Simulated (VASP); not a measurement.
Here is a VASP 6.6.1 calculation.

File INCAR:

```
SYSTEM = Si3Ru5
  ALGO = Normal
  EDIFF = 1E-6
  ENCUT = 500
  GGA = PS
  GGA_COMPAT = .False.
  ISIF = 2
  ISMEAR = 0
  LASPH = .True.
  LCHARG = .False.
  LREAL = .False.
  LWAVE = .False.
  NBANDS = 96
  NELM = 120
  PREC = Accurate
  SIGMA = 0.1
```

Contents of KPOINTS:

```
k-points
0
Gamma
  8 4 10
  0 0 0
```

The input POSCAR:

```
Si3Ru5
1.0
    5.2056361158      0.0000000000      0.0000000000
    0.0000000000      9.7691267302      0.0000000000
    0.0000000000      0.0000000000      4.0118237761
Si Ru
6 10
Direct
    0.0000000000      0.0000000000      0.0000000000
    0.5000000000      0.5000000000      0.0000000000
    0.3664030680      0.8639680217      0.5000000000
    0.6335969320      0.1360319783      0.5000000000
    0.8664030680      0.6360319783      0.5000000000
    0.1335969320      0.3639680217      0.5000000000
    0.0000000000      0.5000000000      0.0000000000
    0.5000000000      0.0000000000      0.0000000000
    0.1565672959      0.7725680105      0.0000000000
    0.8434327041      0.2274319895      0.0000000000
    0.6565672959      0.7274319895      0.0000000000
    0.3434327041      0.2725680105      0.0000000000
    0.3339393230      0.6096206507      0.5000000000
    0.6660606770      0.3903793493      0.5000000000
    0.8339393230      0.8903793493      0.5000000000
    0.1660606770      0.1096206507      0.5000000000
```

Potentials or basis: VASP PAW PBE potentials, release 64 (Si, Ru_pv).

The run is started by

```bash
$ cat potpaw_PBE.64/Si/POTCAR potpaw_PBE.64/Ru_pv/POTCAR > POTCAR
$ mpirun -np 1 vasp_std > vasp.out
```

(1) What does it give for the largest force?

(2) Predict the pressure.

## Answers

(1) 0.026 eV/Å.

(2) 0.2 GPa.

Caveat: the PAW data sets were made with another functional, which shifts forces and pressure a little.

Cost: the PBEsol single point behind this (16 atoms in its input) took 37 min of wall time on one MPI rank of Intel Xeon 8259CL. The host was shared with other jobs, which can slow a run.
